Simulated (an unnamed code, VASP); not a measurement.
# Ni: VASP beside the unnamed code

File INCAR:

```
PREC     = Accurate       # precision mode
ENCUT    = 520            # plane-wave cutoff, eV
EDIFF    = 1E-8           # SCF threshold, eV
ISMEAR   = -1             # smearing method
SIGMA    = 0.05           # smearing width, eV
LREAL    = F              # projectors in reciprocal space
LASPH    = T              # aspherical terms in the spheres
NELM     = 150            # most SCF steps
ALGO     = Normal         # electronic algorithm
ISIF     = 2              # what is computed and relaxed
LWAVE    = F              # write WAVECAR
LCHARG   = F              # write CHGCAR
ISPIN    = 2              # spin polarisation
MAGMOM   = 1.5            # initial moments
LORBIT   = 11             # projections on sites
LMAXMIX  = 4              # l up to which the mixer works
LEFG     = T            
NBANDS   = 15             # bands
```

Contents of KPOINTS:

```
regular mesh
0
Gamma
  20 20 20
```

POSCAR

```
Ni
1.0
    0.0000000000      1.7620370796      1.7620370796
    1.7620370796      0.0000000000      1.7620370796
    1.7620370796      1.7620370796      0.0000000000
Ni
1
Direct
    0.0000000000      0.0000000000      0.0000000000
```

Input for the unnamed code:

```yaml
crystal:
  lattice:
    - [0.0, 1.7620370796, 1.7620370796]
    - [1.7620370796, 0.0, 1.7620370796]
    - [1.7620370796, 1.7620370796, 0.0]
  atoms:
    - { symbol: Ni, position: [0.0, 0.0, 0.0], spin: 1.5 }
magnetization:
  spin_polarized: true
kpoints:
  mp_grid: { grid: [20, 20, 20] }
scf:
  occupations: { method: fermi_dirac, width: 0.05 }
hamiltonian:
  xc: lda
  pseudopotentials: { kind: paw }
output:
  forces: true
  stress: true
  eigenvalues: true
  efg: { contact_densities: true }
```

Change from the starting cell: volume scaled by 0.99, PAW files.

Alike in both runs: task electric field gradients; functional LDA; k mesh 20 × 20 × 20; occupations fermi-dirac, width 0.05 eV; collinear spin.

|  | VASP | unnamed code |
| --- | --- | --- |
| version | VASP 6.6.1 | unnamed code |
| potentials or method | VASP PAW LDA potentials, release 64 (Ni) | PAW with the unnamed code's default frozen-core files, scalar-relativistic |
| plane-wave cutoff (eV) | 520 | 420 |
| valence electrons in the cell | 10 | 18 |

```tsv
	VASP	unnamed code	unnamed code less VASP
pressure (GPa)	-17.7	-17.9	-0.15
net moment per atom (μB)	0.61	0.63	+0.016
size of the moment on the site where the two differ most (μB)	0.61	0.65	+0.039
```

LDA's correlation is that of Perdew and Zunger in VASP and of Perdew and Wang (1992) in the unnamed code. Site moments also hang on the region over which each program counts them. VASP's potentials hold 10 valence electrons a cell and the unnamed code's 18, so a difference there can come from the potentials and not from the codes.

Run times:

|  | VASP | unnamed code |
| --- | --- | --- |
| wall time | not given | 6.2 s |
| run on | 1 core | 1 thread |
| processor | Intel Xeon Platinum 8488C (Sapphire Rapids) | Intel Xeon Platinum 8488C (Sapphire Rapids) |
| launch command | `mpirun -np 1 vasp_std > vasp.out` | `dft run input.yaml --threads 1 --pin off --max-ram 3072MiB --backend cpu --events-out ev --progress --plain --runs-dir out` |

Each run was timed once on a host shared with other jobs, which can slow it. A run may also have computed things that aren't shown. The unnamed code was a development build. These times show the scale of the cost.
